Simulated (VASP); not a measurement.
# Sn (Fd-3m) in VASP: single point with PBEsol

Aim: the single point of Sn with PBEsol.

Everything below comes from runs of VASP 6.6.1. Logs are shortened: lines on timing, memory, paths and dates and some standing lists are left out, and cuts for length are marked.

**1. The cell of the first run**

It takes space group Fd-3m (No. 227, cubic). Conventional cell: a = 6.541 Å, b = 6.541 Å, c = 6.541 Å, α = 90.00°, β = 90.00°, γ = 90.00°. Within 3.7 Å of Sn (site symmetry -43m) lie 4 Sn at 2.83 Å.

This isn't the form of Sn at room conditions, which is tetragonal (white tin).

**2. Single point, PBEsol**

INCAR reads:

```
SYSTEM = Sn
ALGO     = Normal         ! electronic algorithm
EDIFF    = 1E-6           ! SCF threshold, eV
ENCUT    = 500            ! plane-wave cutoff, eV
GGA      = PS             ! functional
GGA_COMPAT= .False.      
ISIF     = 2              ! what is computed and relaxed
ISMEAR   = 0              ! smearing method
LASPH    = .True.         ! aspherical terms in the spheres
LCHARG   = .False.        ! write CHGCAR
LREAL    = .False.        ! projectors in reciprocal space
LWAVE    = .False.        ! write WAVECAR
NBANDS   = 21             ! bands
NELM     = 120            ! most SCF steps
PREC     = Accurate       ! precision mode
SIGMA    = 0.1            ! smearing width, eV
```

KPOINTS reads:

```
k-points
0
Gamma
  16 16 16
  0 0 0
```

POSCAR reads:

```
Sn
1.0
    0.0000000000      3.2705270528      3.2705270528
    3.2705270528      0.0000000000      3.2705270528
    3.2705270528      3.2705270528      0.0000000000
Sn
2
Direct
    0.5000000000      0.5000000000      0.5000000000
    0.7500000000      0.7500000000      0.7500000000
```

Potentials or basis: VASP PAW PBE potentials, release 64 (Sn_d).

Command:

```console
cat potpaw_PBE.64/Sn_d/POTCAR > POTCAR
mpirun -np 1 vasp_std > vasp.out
```

OUTCAR:

```text
SYSTEM = Sn
   EDIFF = 1E-6
   ENCUT = 500
   GGA = PS
   ISIF = 2
   ISMEAR = 0
   LASPH = .True.
   LREAL = .False.
   NELM = 120
   PREC = Accurate

 ion  position               nearest neighbor table
   1  0.500  0.500  0.500-   2 2.83   2 2.83   2 2.83   2 2.83
   2  0.750  0.750  0.750-   1 2.83   1 2.83   1 2.83   1 2.83

  LATTYP: Found a face centered cubic cell.
 ALAT       =     6.5410541056

  Lattice vectors:

 A1 = (   0.0000000000,   3.2705270528,   3.2705270528)
 A2 = (   3.2705270528,   0.0000000000,   3.2705270528)
 A3 = (   3.2705270528,   3.2705270528,   0.0000000000)

Analysis of symmetry for initial positions (statically):
=====================================================================
 Subroutine PRICEL returns:
 Original cell was already a primitive cell.

 Routine SETGRP: Setting up the symmetry group for a
 face centered cubic supercell.

 Subroutine GETGRP returns: Found 48 space group operations
 (whereof 24 operations were pure point group operations)
 out of a pool of 48 trial point group operations.

The static configuration has the point symmetry T_d .
 The point group associated with its full space group is O_h .

Analysis of symmetry for dynamics (positions and initial velocities):
=====================================================================
 Subroutine PRICEL returns:
 Original cell was already a primitive cell.

 Routine SETGRP: Setting up the symmetry group for a
 face centered cubic supercell.

 Subroutine GETGRP returns: Found 48 space group operations
 (whereof 24 operations were pure point group operations)
 out of a pool of 48 trial point group operations.

The dynamic configuration has the point symmetry T_d .
 The point group associated with its full space group is O_h .

 Subroutine INISYM returns: Found 48 space group operations
 (whereof 24 operations are pure point group operations),
 and found     1 'primitive' translations

----------------------------------------------------------------------------------------

                                     Primitive cell

  volume of cell :      69.9654

  direct lattice vectors                    reciprocal lattice vectors
     0.000000000  3.270527053  3.270527053    -0.152880558  0.152880558  0.152880558
     3.270527053  0.000000000  3.270527053     0.152880558 -0.152880558  0.152880558
     3.270527053  3.270527053  0.000000000     0.152880558  0.152880558 -0.152880558

  length of vectors
     4.625223714  4.625223714  4.625223714     0.264796894  0.264796894  0.264796894

  position of ions in fractional coordinates (direct lattice)
     0.500000000  0.500000000  0.500000000
     0.750000000  0.750000000  0.750000000

  ion indices of the primitive-cell ions
   primitive index   ion index
                 1           1
                 2           2

----------------------------------------------------------------------------------------

 KPOINTS: k-points

Automatic generation of k-mesh.
 Grid dimensions read from file:
 generate k-points for:   16   16   16

 Generating k-lattice:

  Cartesian coordinates                     Fractional coordinates (reciprocal lattice)
    -0.009555035  0.009555035  0.009555035     0.062500000  0.000000000  0.000000000
     0.009555035 -0.009555035  0.009555035     0.000000000  0.062500000  0.000000000
     0.009555035  0.009555035 -0.009555035     0.000000000  0.000000000  0.062500000

  Length of vectors
     0.016549806  0.016549806  0.016549806

  Shift w.r.t. Gamma in fractional coordinates (k-lattice)
     0.000000000  0.000000000  0.000000000

 Subroutine IBZKPT returns following result:
 ===========================================

 Found    145 irreducible k-points:

 Following reciprocal coordinates:
            Coordinates               Weight
  0.000000  0.000000  0.000000      1.000000
  0.062500  0.000000  0.000000      8.000000
  0.125000  0.000000  0.000000      8.000000
  0.187500  0.000000  0.000000      8.000000
  0.250000  0.000000  0.000000      8.000000
  0.312500  0.000000  0.000000      8.000000
[... 16 lines left out ...]
 -0.125000  0.062500  0.000000     24.000000
 -0.062500  0.062500  0.000000     12.000000
 [... further k-points ...]
   k-points           NKPTS =    145   k-points in BZ     NKDIM =    145   number of bands    NBANDS=     21
   number of dos      NEDOS =    301   number of ions     NIONS =      2
   total plane-waves  NPLWV =  46656
   dimension x,y,z NGX =    36 NGY =   36 NGZ =   36
   dimension x,y,z NGXF=    72 NGYF=   72 NGZF=   72
   ions per type =               2
   NGX,Y,Z   is equivalent  to a cutoff of  12.94, 12.94, 12.94 a.u.
   NGXF,Y,Z  is equivalent  to a cutoff of  25.88, 25.88, 25.88 a.u.
 SYSTEM =  Sn
   PREC   = accura    normal or accurate (medium, high low for compatibility)
   ISTART =      0    job   : 0-new  1-cont  2-samecut
   ICHARG =      2    charge: 1-file 2-atom 10-const
   ISPIN  =      1    spin polarized calculation?
   LNONCOLLINEAR =      F non collinear calculations
   LSORBIT =      F    spin-orbit coupling
   LASPH  =      T    aspherical Exc in radial PAW
   ENCUT  =  500.0 eV  36.75 Ry    6.06 a.u.   8.43  8.43  8.43*2*pi/ulx,y,z
   NELM   =    120;   NELMIN=  2; NELMDL= -5     # of ELM steps
   EDIFF  = 0.1E-05   stopping-criterion for ELM
   LREAL  =      F    real-space projection
   EDIFFG = 0.1E-04   stopping-criterion for IOM
   NSW    =      0    number of steps for IOM
   IBRION =     -1    ionic relax: 0-MD 1-quasi-New 2-CG
   NFREE  =      0    steps in history (QN), initial steepest desc. (CG)
   ISIF   =      2    stress and relaxation
   ISYM   =      2    0-nonsym 1-usesym 2-fastsym
   POTIM  = 0.5000    time-step for ionic-motion
   TEBEG  =    0.0;   TEEND  =   0.0 temperature during run
   PSTRESS=    0.0 pullay stress
   NELECT =      28.0000    total number of electrons
   NUPDOWN=      -1.0000    fix difference up-down
   EMIN   =  10.00;   EMAX   =-10.00  energy-range for DOS
   EFERMI =   0.00;   METHOD = LEGACY
   ISMEAR =     0;   SIGMA  =   0.10  broadening in eV -4-tet -1-fermi 0-gaus
   EFERMI_NEDOS =   21; number of points for ismear=-14 and -15
   IALGO  =     38    algorithm
   IMIX   =      4    mixing-type and parameters
     AMIX     =   0.40;   BMIX     =  1.00
     AMIX_MAG =   1.60;   BMIX_MAG =  1.00
  volume/ion in A,a.u.               =      34.98       236.07
  Fermi-wavevector in a.u.,A,eV,Ry     =   1.206423  2.279810 19.802701  1.455457
  Thomas-Fermi vector in A             =   2.342091
   LORBIT       =      0    0 simple, 1 ext, 2 COOP (PROOUT), +10 PAW based schemes
   GGA     = PS    functional components
   LHFCALC =     F    Hartree Fock is set to
   AEXX    =    0.0000 exact exchange contribution
   IVDW    =     0    specifies the selected vdW correction
   LEPSILON=     F    determine dielectric tensor
   LRPA    =     F    only Hartree local field effects (RPA)
 non-spin polarized calculation
 Gauss-broadening in eV      SIGMA  =   0.10
  energy-cutoff  :      500.00
  volume of cell :       69.97
 maximum number of plane-waves:      1808
 NGX is ok and might be reduce to    36

 number of electron      27.9999986 magnetization

 Free energy of the ion-electron system (eV)
  ---------------------------------------------------
  ext. energy  EPLUGINS =         0.00000000
  ---------------------------------------------------
  free energy    TOTEN  =        -8.46631717 eV

  energy without entropy =       -8.46563547  energy(sigma->0) =       -8.46597632

 E-fermi :   5.2475     XC(G=0):  -8.9628

 val. band max:        5.2469391823   @ k =  -0.0625   0.0625   0.0000
 cond. band min:       5.3272778442   @ k =   0.0000   0.0000   0.0000
 fundamental gap:      0.0803386619
 Fermi energy:         5.2474985604

 k-point     1 :       0.0000    0.0000    0.0000
  band No.  band energies     occupation
      1     -16.3133      2.00000
      2     -16.3133      2.00000
      3     -16.3133      2.00000
      4     -16.2561      2.00000
      5     -16.2561      2.00000
      6     -15.9635      2.00000
[... 13 lines left out ...]
     20      13.1541      0.00000
     21      13.1541      0.00000

 k-point     2 :       0.0625    0.0000    0.0000
  band No.  band energies     occupation
      1     -16.3164      2.00000
      2     -16.3164      2.00000
      3     -16.3124      2.00000
      4     -16.2519      2.00000
      5     -16.2519      2.00000
      6     -15.9730      2.00000
[... 13 lines left out ...]
     20      12.7034      0.00000
     21      12.7034      0.00000

 k-point     3 :       0.1250    0.0000    0.0000
  band No.  band energies     occupation
      1     -16.3234      2.00000
      2     -16.3234      2.00000
      3     -16.3097      2.00000
      4     -16.2418      2.00000
      5     -16.2418      2.00000
      6     -15.9851      2.00000
[... 13 lines left out ...]
     20      12.2770      0.00000
     21      12.2770      0.00000

 k-point     4 :       0.1875    0.0000    0.0000
  band No.  band energies     occupation
      1     -16.3309      2.00000
      2     -16.3309      2.00000
      3     -16.3056      2.00000
      4     -16.2299      2.00000
      5     -16.2299      2.00000
      6     -15.9965      2.00000
[... 13 lines left out ...]
     20      12.0454      0.00000
     21      12.0454      0.00000

 k-point     5 :       0.2500    0.0000    0.0000
  band No.  band energies     occupation
      1     -16.3374      2.00000
      2     -16.3374      2.00000
      3     -16.3008      2.00000
      4     -16.2188      2.00000
      5     -16.2188      2.00000
      6     -16.0061      2.00000
[... 13 lines left out ...]
     20      12.0629      0.00000
     21      12.0629      0.00000
[... 382 lines left out ...]
     20      11.7412      0.00000
     21      12.7137      0.00000

 k-point    22 :      -0.1875    0.0625    0.0000
  band No.  band energies     occupation
      1     -16.3374      2.00000
      2     -16.3322      2.00000
      3     -16.3028      2.00000
      4     -16.2285      2.00000
      5     -16.2182      2.00000
      6     -16.0110      2.00000
[... 13 lines left out ...]
     20      11.6564      0.00000
     21      12.3468      0.00000

 k-point    23 :      -0.1250    0.0625    0.0000
  band No.  band energies     occupation
      1     -16.3302      2.00000
      2     -16.3243      2.00000
      3     -16.3087      2.00000
      4     -16.2391      2.00000
      5     -16.2310      2.00000
      6     -15.9993      2.00000
[... 13 lines left out ...]
     20      11.8198      0.00000
     21      12.2163      0.00000

 k-point    24 :      -0.0625    0.0625    0.0000
  band No.  band energies     occupation
      1     -16.3224      2.00000
      2     -16.3177      2.00000
      3     -16.3123      2.00000
      4     -16.2481      2.00000
      5     -16.2433      2.00000
      6     -15.9863      2.00000
[... 13 lines left out ...]
     20      12.1850      0.00000
     21      12.5009      0.00000

 [... further k-points ...]

------------------------ aborting loop because EDIFF is reached ----------------------------------------

  FORCE on cell =-STRESS in cart. coord.  units (eV):
  Direction    XX          YY          ZZ          XY          YZ          ZX
  --------------------------------------------------------------------------------------
  -------------------------------------------------------------------------------------
  Total       -0.0380677     -0.0380677     -0.0380677      0.0000000      0.0000000      0.0000000
  in kB       -0.8717344     -0.8717344     -0.8717344      0.0000000      0.0000000      0.0000000
  external PRESSURE =      -0.8717344 kB  Pullay stress =       0.0000000 kB

 VOLUME and BASIS-vectors are now :
 -----------------------------------------------------------------------------
  energy-cutoff  :      500.00
  volume of cell :       69.97
      direct lattice vectors                 reciprocal lattice vectors
     0.000000000  3.270527053  3.270527053    -0.152880558  0.152880558  0.152880558
     3.270527053  0.000000000  3.270527053     0.152880558 -0.152880558  0.152880558
     3.270527053  3.270527053  0.000000000     0.152880558  0.152880558 -0.152880558

 POSITION                                       TOTAL-FORCE (eV/Angst)
 -----------------------------------------------------------------------------------
      3.27053      3.27053      3.27053         0.000000      0.000000      0.000000
      4.90579      4.90579      4.90579        -0.000000     -0.000000     -0.000000
 -----------------------------------------------------------------------------------
    total drift:                                0.000000      0.000000      0.000000

  FREE ENERGIE OF THE ION-ELECTRON SYSTEM (eV)
  ---------------------------------------------------
  free  energy   TOTEN  =        -8.4663171735 eV

  energy  without entropy=       -8.4656354714  energy(sigma->0) =       -8.46597632
```

It took 2.2 min on 1 thread of Intel Xeon 8481C, shared host; peak memory 0.31 GiB.

What came out:

```yaml
Free_energy: -8.4663 eV
Pressure: -0.1 GPa
Band_gap_on_the_k_mesh: zero (bands 14 and 15 overlap by 0.19 eV)
```

Caveat: the PAW data sets were made with another functional, which shifts forces and pressure a little; spin-orbit coupling is left out, which moves the levels of the heavy elements.

The gap in the log of VASP goes by the Fermi energy; the results here count the filled bands.